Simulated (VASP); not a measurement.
Write the native input for VASP 6.6.1 that does the following.

```yaml
Task: single point
Functional: PBE
Dispersion: D3(BJ)
Potentials_or_basis: VASP PAW PBE potentials, release 64 (Mg)
Cutoff: 520 eV
k_mesh: 12 × 12 × 1
Occupations: methfessel-paxton, width 0.1 eV
Spin: no spin polarisation
Dipole_correction: yes
Further_INCAR_settings: ALGO = Normal; EDIFF = 1e-06; NBANDS = 10; NELMDL = -8
```

The structure of Mg lies in POSCAR:

```
Mg
1.0
    3.0912747273      0.0000000000      0.0000000000
   -1.5456373637      2.6771224439      0.0000000000
    0.0000000000      0.0000000000     21.9906306521
Mg
3
Direct
    0.6666666667      0.3333333333      0.3183173830
    0.3333333333      0.6666666667      0.4400798629
    0.6666666667      0.3333333333      0.5611653890
```

One way to write it, as run:

INCAR

```
SYSTEM = Mg
PREC = Accurate
ENCUT = 520
EDIFF = 1E-6
ISMEAR = 1
SIGMA = 0.1
LREAL = .False.
LASPH = .True.
NELM = 120
ALGO = Normal
ISIF = 2
LWAVE = .False.
LCHARG = .False.
LDIPOL = .True.
IDIPOL = 3
DIPOL = 0.5 0.5 0.440
GGA = PE
IVDW = 12
NBANDS = 10
GGA_COMPAT = .False.
NELMDL = -8
```

KPOINTS

```
Automatic mesh
0
Gamma
  12 12 1
  0 0 0
```

Potentials or basis: VASP PAW PBE potentials, release 64 (Mg).

Run with:

```bash
$ cat potpaw_PBE.64/Mg/POTCAR > POTCAR
$ mpirun -np 1 vasp_std > vasp.out
```

It gave:

* Largest force: 0.031 eV/Å
* Band gap on the k mesh: zero (bands 3 and 4 overlap by 1.36 eV)
* Dispersion energy per atom: -0.213 eV

Run time: 36 s on 1 thread of Intel Xeon 8481C (shared host), peak memory 0.3 GiB.
